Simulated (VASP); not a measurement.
Write the native input for VASP 6.6.1 that does the following.

| Item | Value |
| --- | --- |
| Task | single point |
| Functional | PBE |
| Potentials or basis | VASP PAW PBE potentials, release 64 (Y_sv) |
| Cutoff | 520 eV |
| k mesh | 10 × 7 × 1 |
| Occupations | fermi-dirac, width 0.05 eV |
| Spin | no spin polarisation |
| Dipole correction | yes |
| Further INCAR settings | ALGO = Normal; EDIFF = 1e-07; NBANDS = 42 |

The structure of Y lies in POSCAR:

```
Y
1.0
    3.6580181829      0.0000000000      0.0000000000
    0.0000000000      5.6733912590      0.0000000000
    0.0000000000      0.0000000000     23.3919000000
Y
6
Direct
    0.7500000000      0.7500000000      0.3462357758
    0.2500000000      0.2500000000      0.3925698162
    0.2500000000      0.7500000000      0.4755114704
    0.7500000000      0.2500000000      0.5244885275
    0.7500000000      0.7500000000      0.6074301869
    0.2500000000      0.2500000000      0.6537642232
```

These files were run (other wordings do the same):

INCAR

```
SYSTEM = Y
ALGO = Normal
DIPOL = 0.5 0.5 0.500
EDIFF = 1E-7
ENCUT = 520
GGA = PE
IDIPOL = 3
ISIF = 2
ISMEAR = -1
LASPH = .TRUE.
LCHARG = .FALSE.
LDIPOL = .TRUE.
LREAL = .FALSE.
LWAVE = .FALSE.
NBANDS = 42
NELM = 100
PREC = Accurate
SIGMA = 0.05
```

KPOINTS

```
k-points
0
G
  10 7 1
  0 0 0
```

Potentials or basis: VASP PAW PBE potentials, release 64 (Y_sv).

Command:

```bash
$ cat potpaw_PBE.64/Y_sv/POTCAR > POTCAR
$ mpirun -np 1 vasp_std > vasp.out
```

It gave:

```yaml
Largest_force: 0.009 eV/Å
Band_gap_on_the_k_mesh: zero (bands 33 and 34 overlap by 0.53 eV)
```

It took 30 min on 1 thread of Intel Xeon 8259CL, on a shared host, peak memory 0.71 GiB.
